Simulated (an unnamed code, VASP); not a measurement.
## One calculation of BaS, two programs

```
CELL_PARAMETERS angstrom
0.00000 3.21439 3.21439
3.21439 0.00000 3.21439
3.21439 3.21439 0.00000
ATOMIC_POSITIONS crystal
Ba 0.00000 0.00000 0.00000
S 0.50000 0.50000 0.50000
```

Alike in both runs: task relaxation of cell and atoms; functional PBE; k mesh 8 × 8 × 8; occupations fermi-dirac, width 0.02 eV; non-collinear spin, spin-orbit coupling.

```csv
,VASP,unnamed code
version,VASP 6.6.1,unnamed code
potentials or method,"VASP PAW PBE potentials, release 64 (Ba_sv, S), cutoff 600 eV",all-electron LAPW
```

```csv
,VASP,unnamed code,unnamed code less VASP
relaxed volume (Å³/atom),33.64,33.21,-0.426
relaxed length of the cell vector where the two differ most in proportion (Å),4.565,4.546,-0.0193
```

The unnamed code ran all-electron here, and VASP with PAW potentials.

Cost of the runs:

|  | VASP | unnamed code |
| --- | --- | --- |
| wall time | not given | 90 s |
| run on | 1 core | 1 thread |
| processor | Intel Xeon Platinum 8259CL (Skylake/Cascade Lake) | Arm Neoverse V1 |
| launch command | `mpirun -np 1 vasp_ncl > vasp.out` | `dft run input.yaml --threads 1 --pin off --max-ram 2048MiB --backend cpu --events-out ev --progress --plain --runs-dir out` |

Each time is that of a single run on a shared host, so it is rough. The unnamed code's time covers its whole relaxation, of 2 steps. The unnamed code was a development build. These times show the scale of the cost.
